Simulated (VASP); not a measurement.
# Os (Fm-3m) in VASP: further runs

Runs on Os. Level: HSE06. Tasks: single point.

Program: VASP 6.6.1. These are calculated values, not measurements. Logs are shortened: lines on timing, memory, paths and dates and some standing lists are left out, and cuts for length are marked.

## Step 1: The cell of the first run

Symmetry: Fm-3m, No. 225, cubic system. Conventional cell: a = 3.911 Å, b = 3.911 Å, c = 3.911 Å, α = 90.00°, β = 90.00°, γ = 90.00°. Within 3.6 Å of Os (site symmetry m-3m) lie 12 Os at 2.77 Å.

This isn't the form of Os at room conditions, which is hcp.

## Step 2: Single point, HSE06

The input, POSCAR:

```
Os
1.0
    0.0000000000      1.9553976494      1.9553976494
    1.9553976494      0.0000000000      1.9553976494
    1.9553976494      1.9553976494      0.0000000000
Os
1
Direct
    0.0000000000      0.0000000000      0.0000000000
```

The input, INCAR.step1:

```
SYSTEM = Os
PREC = Accurate
ENCUT = 520
EDIFF = 1E-5
ISMEAR = -1
SIGMA = 0.1
LREAL = .False.
LASPH = .True.
NELM = 60
ALGO = Normal
ISIF = 2
LWAVE = .True.
LCHARG = .False.
NBANDS = 10
GGA = PE
```

The input, INCAR.step2:

```
SYSTEM = Os
PREC = Accurate
ENCUT = 520
EDIFF = 1E-6
ISMEAR = -1
SIGMA = 0.1
LREAL = .False.
LASPH = .True.
NELM = 60
ALGO = Normal
ISIF = 2
LWAVE = .False.
LCHARG = .False.
GGA = PE
LHFCALC = .True.
HFSCREEN = 0.2079
PRECFOCK = Normal
NBANDS = 10
ISTART = 1
```

The input, KPOINTS:

```
Automatic mesh
0
Gamma
  6 6 6
  0 0 0
```

Potentials or basis: VASP PAW PBE potentials, release 64 (Os).

The run is started by

```console
cat potpaw_PBE.64/Os/POTCAR > POTCAR
cp INCAR.step1 INCAR
mpirun -np 1 vasp_std > vasp.out
cp INCAR.step2 INCAR
mpirun -np 1 vasp_std > vasp.out
```

OUTCAR:

```text
SYSTEM = Os
   PREC = Accurate
   ENCUT = 520
   EDIFF = 1E-6
   ISMEAR = -1
   LREAL = .False.
   LASPH = .True.
   NELM = 60
   ISIF = 2
   GGA = PE
   LHFCALC = .True.
   HFSCREEN = 0.2079
   PRECFOCK = Normal
   ISTART = 1

 ion  position               nearest neighbor table
   1  0.000  0.000  0.000-

  LATTYP: Found a face centered cubic cell.
 ALAT       =     3.9107952988

  Lattice vectors:

 A1 = (   0.0000000000,   1.9553976494,   1.9553976494)
 A2 = (   1.9553976494,   0.0000000000,   1.9553976494)
 A3 = (   1.9553976494,   1.9553976494,   0.0000000000)

Analysis of symmetry for initial positions (statically):
=====================================================================
 Subroutine PRICEL returns:
 Original cell was already a primitive cell.

 Routine SETGRP: Setting up the symmetry group for a
 face centered cubic supercell.

 Subroutine GETGRP returns: Found 48 space group operations
 (whereof 48 operations were pure point group operations)
 out of a pool of 48 trial point group operations.

The static configuration has the point symmetry O_h .

Analysis of symmetry for dynamics (positions and initial velocities):
=====================================================================
 Subroutine PRICEL returns:
 Original cell was already a primitive cell.

 Routine SETGRP: Setting up the symmetry group for a
 face centered cubic supercell.

 Subroutine GETGRP returns: Found 48 space group operations
 (whereof 48 operations were pure point group operations)
 out of a pool of 48 trial point group operations.

The dynamic configuration has the point symmetry O_h .

 Subroutine INISYM returns: Found 48 space group operations
 (whereof 48 operations are pure point group operations),
 and found     1 'primitive' translations

----------------------------------------------------------------------------------------

                                     Primitive cell

  volume of cell :      14.9532

  direct lattice vectors                    reciprocal lattice vectors
     0.000000000  1.955397649  1.955397649    -0.255702466  0.255702466  0.255702466
     1.955397649  0.000000000  1.955397649     0.255702466 -0.255702466  0.255702466
     1.955397649  1.955397649  0.000000000     0.255702466  0.255702466 -0.255702466

  length of vectors
     2.765349876  2.765349876  2.765349876     0.442889662  0.442889662  0.442889662

  position of ions in fractional coordinates (direct lattice)
     0.000000000  0.000000000  0.000000000

  ion indices of the primitive-cell ions
   primitive index   ion index
                 1           1

----------------------------------------------------------------------------------------

 KPOINTS: Automatic mesh

Automatic generation of k-mesh.
 Grid dimensions read from file:
 generate k-points for:    6    6    6

 Generating k-lattice:

  Cartesian coordinates                     Fractional coordinates (reciprocal lattice)
    -0.042617078  0.042617078  0.042617078     0.166666667  0.000000000  0.000000000
     0.042617078 -0.042617078  0.042617078     0.000000000  0.166666667  0.000000000
     0.042617078  0.042617078 -0.042617078     0.000000000  0.000000000  0.166666667

  Length of vectors
     0.073814944  0.073814944  0.073814944

  Shift w.r.t. Gamma in fractional coordinates (k-lattice)
     0.000000000  0.000000000  0.000000000

 Subroutine IBZKPT returns following result:
 ===========================================

 Found     16 irreducible k-points:

 Following reciprocal coordinates:
            Coordinates               Weight
  0.000000  0.000000  0.000000      1.000000
  0.166667  0.000000  0.000000      8.000000
  0.333333  0.000000  0.000000      8.000000
  0.500000  0.000000  0.000000      4.000000
  0.166667  0.166667  0.000000      6.000000
  0.333333  0.166667  0.000000     24.000000
[... 8 lines left out ...]
 -0.333333  0.333333  0.166667     24.000000
 -0.333333  0.500000  0.166667     12.000000
   k-points           NKPTS =     16   k-points in BZ     NKDIM =    216   number of bands    NBANDS=     10
   number of dos      NEDOS =    301   number of ions     NIONS =      1
   total plane-waves  NPLWV =  13824
   dimension x,y,z NGX =    24 NGY =   24 NGZ =   24
   dimension x,y,z NGXF=    48 NGYF=   48 NGZF=   48
   ions per type =               1
   NGX,Y,Z   is equivalent  to a cutoff of  14.43, 14.43, 14.43 a.u.
   NGXF,Y,Z  is equivalent  to a cutoff of  28.86, 28.86, 28.86 a.u.
 SYSTEM =  Os
   PREC   = accura    normal or accurate (medium, high low for compatibility)
   ISTART =      1    job   : 0-new  1-cont  2-samecut
   ICHARG =      0    charge: 1-file 2-atom 10-const
   ISPIN  =      1    spin polarized calculation?
   LNONCOLLINEAR =      F non collinear calculations
   LSORBIT =      F    spin-orbit coupling
   LASPH  =      T    aspherical Exc in radial PAW
   ENCUT  =  520.0 eV  38.22 Ry    6.18 a.u.   5.14  5.14  5.14*2*pi/ulx,y,z
   NELM   =     60;   NELMIN=  2; NELMDL=  0     # of ELM steps
   EDIFF  = 0.1E-05   stopping-criterion for ELM
   LREAL  =      F    real-space projection
   EDIFFG = 0.1E-04   stopping-criterion for IOM
   NSW    =      0    number of steps for IOM
   IBRION =     -1    ionic relax: 0-MD 1-quasi-New 2-CG
   NFREE  =      0    steps in history (QN), initial steepest desc. (CG)
   ISIF   =      2    stress and relaxation
   ISYM   =      3    0-nonsym 1-usesym 2-fastsym
   POTIM  = 0.5000    time-step for ionic-motion
   TEBEG  =    0.0;   TEEND  =   0.0 temperature during run
   PSTRESS=    0.0 pullay stress
   NELECT =       8.0000    total number of electrons
   NUPDOWN=      -1.0000    fix difference up-down
   EMIN   =  10.00;   EMAX   =-10.00  energy-range for DOS
   EFERMI =   0.00;   METHOD = LEGACY
   ISMEAR =    -1;   SIGMA  =   0.10  broadening in eV -4-tet -1-fermi 0-gaus
   EFERMI_NEDOS =   21; number of points for ismear=-14 and -15
   IALGO  =     38    algorithm
   IMIX   =      1    mixing-type and parameters
     AMIX     =   0.40;   BMIX     =  1.00
     AMIX_MAG =   1.60;   BMIX_MAG =  1.00
  volume/ion in A,a.u.               =      14.95       100.91
  Fermi-wavevector in a.u.,A,eV,Ry     =   1.329004  2.511454 24.031325  1.766253
  Thomas-Fermi vector in A             =   2.458199
   LORBIT       =      0    0 simple, 1 ext, 2 COOP (PROOUT), +10 PAW based schemes
   GGA     = PE    functional components
   LHFCALC =     T    Hartree Fock is set to
   PRECFOCK=normal    Normal, Fast or Accurate (Low or Medium for compatibility)
   ENCUT4O =  -1.0   cutoff for four orbital integrals eV
   NKREDX  =     1    reduce k-point grid by
   NKREDY  =     1    reduce k-point grid by
   NKREDZ  =     1    reduce k-point grid by
   AEXX    =    0.2500 exact exchange contribution
   HFSCREEN=    0.2079 screening length (either q_TF or 0.3 A-1)
   HFSCREENC=   0.2079 screening length for correlation (either q_TF or 0.3 A-1)
   ENCUTFOCK=  -1.0 apply spherical cutoff to Coloumb kernel
   IVDW    =     0    specifies the selected vdW correction
   LEPSILON=     F    determine dielectric tensor
   LRPA    =     F    only Hartree local field effects (RPA)
 non-spin polarized calculation
  energy-cutoff  :      520.00
  volume of cell :       14.95
 maximum number of plane-waves:       419
 NGX is ok and might be reduce to    24

 number of electron       8.0000000 magnetization

 Free energy of the ion-electron system (eV)
  ---------------------------------------------------
  ext. energy  EPLUGINS =         0.00000000
  ---------------------------------------------------
  free energy    TOTEN  =       -12.69419159 eV

  energy without entropy =      -12.68084829  energy(sigma->0) =      -12.68751994

 E-fermi :   8.2193     XC(G=0): -11.1275

 val. band max:        8.0479632419   @ k =  -0.3333   0.5000   0.1667
 cond. band min:       8.3920685610   @ k =   0.1667   0.1667   0.0000
 fundamental gap:      0.3441053192
 Fermi energy:         8.2192543792

 k-point     1 :       0.0000    0.0000    0.0000
  band No.  band energies     occupation
      1      -3.3334      2.00000
      2       4.8985      2.00000
      3       4.8985      2.00000
      4       4.8985      2.00000
      5       7.7580      1.98033
      6       7.7580      1.98033
      7      23.3440      0.00000
      8      29.0874      0.00000
      9      29.0874      0.00000
     10      29.0874      0.00000

 k-point     2 :       0.1667    0.0000    0.0000
  band No.  band energies     occupation
      1      -2.0871      2.00000
      2       4.3279      2.00000
      3       5.3551      2.00000
      4       5.3551      2.00000
      5       7.6552      1.99292
      6       7.6552      1.99292
      7      24.9937      0.00000
      8      25.7023      0.00000
      9      31.1530      0.00000
     10      31.1531      0.00000

 k-point     3 :       0.3333    0.0000    0.0000
  band No.  band energies     occupation
      1      -0.1631      2.00000
      2       4.9963      2.00000
      3       4.9963      2.00000
      4       5.0626      2.00000
      5       9.2673      0.00006
      6       9.2674      0.00006
      7      20.8948      0.00000
      8      24.8435      0.00000
      9      32.1703      0.00000
     10      32.1703      0.00000

 k-point     4 :       0.5000    0.0000    0.0000
  band No.  band energies     occupation
      1       0.0241      2.00000
      2       4.5843      2.00000
      3       4.5843      2.00000
      4       7.6604      1.99255
      5      10.6788      0.00000
      6      10.6788      0.00000
      7      17.3059      0.00000
      8      22.8890      0.00000
      9      29.1267      0.00000
     10      29.1267      0.00000

 k-point     5 :       0.1667    0.1667    0.0000
  band No.  band energies     occupation
      1      -1.6579      2.00000
      2       3.6550      2.00000
      3       6.0260      2.00000
      4       6.0260      2.00000
      5       6.3470      2.00000
      6       8.3921      0.30165
      7      26.2104      0.00000
      8      27.2412      0.00000
      9      29.3390      0.00000
     10      29.3390      0.00000

 k-point     6 :       0.3333    0.1667    0.0000
  band No.  band energies     occupation
      1       0.3288      2.00000
      2       3.1172      2.00000
      3       4.7906      2.00000
      4       6.3625      2.00000
      5       8.6722      0.02134
      6       9.6784      0.00000
      7      23.3201      0.00000
      8      26.9849      0.00000
      9      28.6283      0.00000
     10      30.4708      0.00000
[... 79 lines left out ...]
 k-point    13 :       0.5000    0.5000    0.0000
  band No.  band energies     occupation
      1       0.1076      2.00000
      2       0.9194      2.00000
      3      10.3145      0.00000
      4      10.3711      0.00000
      5      11.4205      0.00000
      6      11.4205      0.00000
      7      20.4998      0.00000
      8      20.9017      0.00000
      9      20.9017      0.00000
     10      30.9745      0.00000

 k-point    14 :       0.5000    0.3333    0.1667
  band No.  band energies     occupation
      1       1.9160      2.00000
      2       2.6863      2.00000
      3       3.8828      2.00000
      4       7.6927      1.98972
      5       9.0411      0.00054
      6      12.7417      0.00000
      7      21.0824      0.00000
      8      23.6231      0.00000
      9      26.3099      0.00000
     10      32.5651      0.00000

 k-point    15 :      -0.3333    0.3333    0.1667
  band No.  band energies     occupation
      1       2.4913      2.00000
      2       2.5755      2.00000
      3       4.2873      2.00000
      4       6.9867      1.99999
      5      10.4057      0.00000
      6      16.4211      0.00000
      7      16.4330      0.00000
      8      23.1593      0.00000
      9      24.7714      0.00000
     10      30.9183      0.00000

 k-point    16 :      -0.3333    0.5000    0.1667
  band No.  band energies     occupation
      1       1.3293      2.00000
      2       2.1629      2.00000
      3       5.6787      2.00000
      4       8.0480      1.69443
      5      11.4384      0.00000
      6      16.3701      0.00000
      7      18.1960      0.00000
      8      20.0619      0.00000
      9      22.9911      0.00000
     10      34.8574      0.00000

------------------------ aborting loop because EDIFF is reached ----------------------------------------

  FORCE on cell =-STRESS in cart. coord.  units (eV):
  Direction    XX          YY          ZZ          XY          YZ          ZX
  --------------------------------------------------------------------------------------
  -------------------------------------------------------------------------------------
  Total       -2.4658860     -2.4658860     -2.4658860      0.0000000     -0.0000000      0.0000000
  in kB     -264.2094286   -264.2094286   -264.2094286      0.0000000     -0.0000000      0.0000000
  external PRESSURE =    -264.2094286 kB  Pullay stress =       0.0000000 kB

 VOLUME and BASIS-vectors are now :
 -----------------------------------------------------------------------------
  energy-cutoff  :      520.00
  volume of cell :       14.95
      direct lattice vectors                 reciprocal lattice vectors
     0.000000000  1.955397649  1.955397649    -0.255702466  0.255702466  0.255702466
     1.955397649  0.000000000  1.955397649     0.255702466 -0.255702466  0.255702466
     1.955397649  1.955397649  0.000000000     0.255702466  0.255702466 -0.255702466

 POSITION                                       TOTAL-FORCE (eV/Angst)
 -----------------------------------------------------------------------------------
      0.00000      0.00000      0.00000        -0.000000     -0.000000     -0.000000
 -----------------------------------------------------------------------------------
    total drift:                               -0.000000      0.000000     -0.000000

  FREE ENERGIE OF THE ION-ELECTRON SYSTEM (eV)
  ---------------------------------------------------
  free  energy   TOTEN  =       -12.6941915857 eV

  energy  without entropy=      -12.6808482942  energy(sigma->0) =      -12.68751994
```

Wall time 4.8 min (1 thread of Intel Xeon Platinum 8259CL at 2.50GHz (Skylake/Cascade Lake), shared host); peak memory 0.25 GiB.

Results:

```
Free energy            : -12.6942 eV
Pressure               : -26.4 GPa
Band gap on the k mesh : zero (bands 4 and 5 overlap by 4.02 eV)
```

Levels at points of the mesh, in eV from the Fermi level:
| k point | band 2 | band 3 | band 4 | band 5 | band 6 | band 7 |
| --- | --- | --- | --- | --- | --- | --- |
| (0.00, 0.00, 0.00) | -3.32 | -3.32 | -3.32 | -0.46 | -0.46 | 15.12 |
| (0.50, 0.00, 0.00) | -3.63 | -3.63 | -0.56 | 2.46 | 2.46 | 9.09 |
| (0.50, 0.50, 0.00) | -7.30 | 2.10 | 2.15 | 3.20 | 3.20 | 12.28 |

Caveat: the k points lie up to 0.46 Å⁻¹ apart, too coarse for converged energies and pressures of a metal; the PAW data sets were made with another functional, which shifts forces and pressure a little; spin-orbit coupling is left out, which moves the levels of the heavy elements.

## Step 3: Single point, HSE06

POSCAR is that of step 2.

The input, INCAR.step1:

```
  PREC = Accurate
  ENCUT = 520
  EDIFF = 1E-5
  ISMEAR = -1
  SIGMA = 0.1
  LREAL = False
  LASPH = True
  NELM = 60
  ALGO = Normal
  ISIF = 2
  LWAVE = True
  LCHARG = False
  GGA = PE
  NBANDS = 10
```

The input, INCAR.step2:

```
  PREC = Accurate
  ENCUT = 520
  EDIFF = 1E-6
  ISMEAR = -1
  SIGMA = 0.1
  LREAL = False
  LASPH = True
  NELM = 60
  ALGO = Normal
  ISIF = 2
  LWAVE = False
  LCHARG = False
  GGA = PE
  LHFCALC = True
  HFSCREEN = 0.2079
  PRECFOCK = Normal
  ISTART = 1
  NBANDS = 10
```

The input, KPOINTS:

```
Automatic mesh
0
Gamma
  6 6 6
```

Potentials or basis: VASP PAW PBE potentials, release 64 (Os).

The run is started by

```console
cat potpaw_PBE.64/Os/POTCAR > POTCAR
cp INCAR.step1 INCAR
mpirun -np 1 vasp_std > vasp.out
cp INCAR.step2 INCAR
mpirun -np 1 vasp_std > vasp.out
```

It took 4.9 min on 1 thread of Intel Xeon Platinum 8259CL at 2.50GHz (Skylake/Cascade Lake), shared host; peak memory 0.25 GiB.

Results (log left out):

```yaml
Free_energy: -12.6942 eV
Pressure: -26.4 GPa
Band_gap_on_the_k_mesh: zero (bands 4 and 5 overlap by 4.02 eV)
```

Levels at points of the mesh, in eV from the Fermi level:
```tsv
k point	band 1	band 2	band 3	band 4	band 5	band 6	band 7	band 8
(0.00, 0.00, 0.00)	-11.55	-3.32	-3.32	-3.32	-0.46	-0.46	15.12	20.87
(0.50, 0.00, 0.00)	-8.20	-3.63	-3.63	-0.56	2.46	2.46	9.09	14.67
(0.50, 0.50, 0.00)	-8.11	-7.30	2.10	2.15	3.20	3.20	12.28	12.68
```

Caveat: the k points lie up to 0.46 Å⁻¹ apart, too coarse for converged energies and pressures of a metal; the PAW data sets were made with another functional, which shifts forces and pressure a little; spin-orbit coupling is left out, which moves the levels of the heavy elements.

The gap in the log of VASP goes by the Fermi energy; the results here count the filled bands.